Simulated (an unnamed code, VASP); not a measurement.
# Sn: VASP beside the unnamed code

The input INCAR:

```
PREC = Accurate ; ENCUT = 520
EDIFF = 1E-7 ; ISMEAR = 1
SIGMA = 0.2 ; LREAL = False
LASPH = True ; NELM = 100
ALGO = Fast ; ISIF = 2
LWAVE = False ; LCHARG = False
GGA = PE ; NBANDS = 21
```

File KPOINTS:

```
regular mesh
0
Gamma
  18 18 18
```

The input POSCAR:

```
Sn
1.0
   -3.1038098185      3.1038098185      1.4350810438
    3.1038098185     -3.1038098185      1.4350810438
    3.1038098185      3.1038098185     -1.4350810438
Sn
2
Direct
    0.7500000000      0.2500000000      0.5000000000
    0.0000000000      0.0000000000      0.0000000000
```

Input for the unnamed code:

```yaml
crystal:
  lattice:
    - [-3.1038098185, 3.1038098185, 1.4350810438]
    - [3.1038098185, -3.1038098185, 1.4350810438]
    - [3.1038098185, 3.1038098185, -1.4350810438]
  atoms:
    - { symbol: Sn, position: [0.75, 0.25, 0.5] }
    - { symbol: Sn, position: [0.0, 0.0, 0.0] }
basis:
  ecutwfc: 420
kpoints:
  mp_grid: { grid: [18, 18, 18] }
hamiltonian:
  xc: pbe
scf:
  occupations: { method: methfessel_paxton, width: 0.2 }
output:
  forces: true
  stress: true
  eigenvalues: true
```

Alike in both runs: task single point; functional PBE; k mesh 18 × 18 × 18; occupations methfessel-paxton of order 1, width 0.2 eV; no spin polarisation.

|  | VASP | unnamed code |
| --- | --- | --- |
| version | VASP 6.6.1 | unnamed code |
| potentials or method | VASP PAW PBE potentials, release 64 (Sn_d) | scalar-relativistic, plane waves, PAW |
| plane-wave cutoff (eV) | 520 | 420 |
| valence electrons in the cell | 28 | 28 |

|  | VASP | unnamed code | unnamed code less VASP |
| --- | --- | --- | --- |
| gap on the k mesh at the Fermi level (eV) | none | none | - |
| pressure (GPa) | 3.5 | 3.6 | +0.07 |
| traceless stress, the component that is largest in VASP (GPa) | 9.75 | 9.77 | +0.022 |

A gap of «none» marks a metal or a gap that the smearing closes.

Time and hardware:

- unnamed code: 43 s of wall time on 1 thread of an Intel Xeon at 2.5 GHz (Skylake/Cascade Lake), started by `dft run input.yaml --threads 1 --pin off --max-ram 2560MiB --backend cpu --events-out ev --progress --plain --runs-dir out`.

Each run was timed once on a host shared with other jobs, which can slow it. A run may also have computed things that aren't shown. The unnamed code was a development build. These times show the scale of the cost.
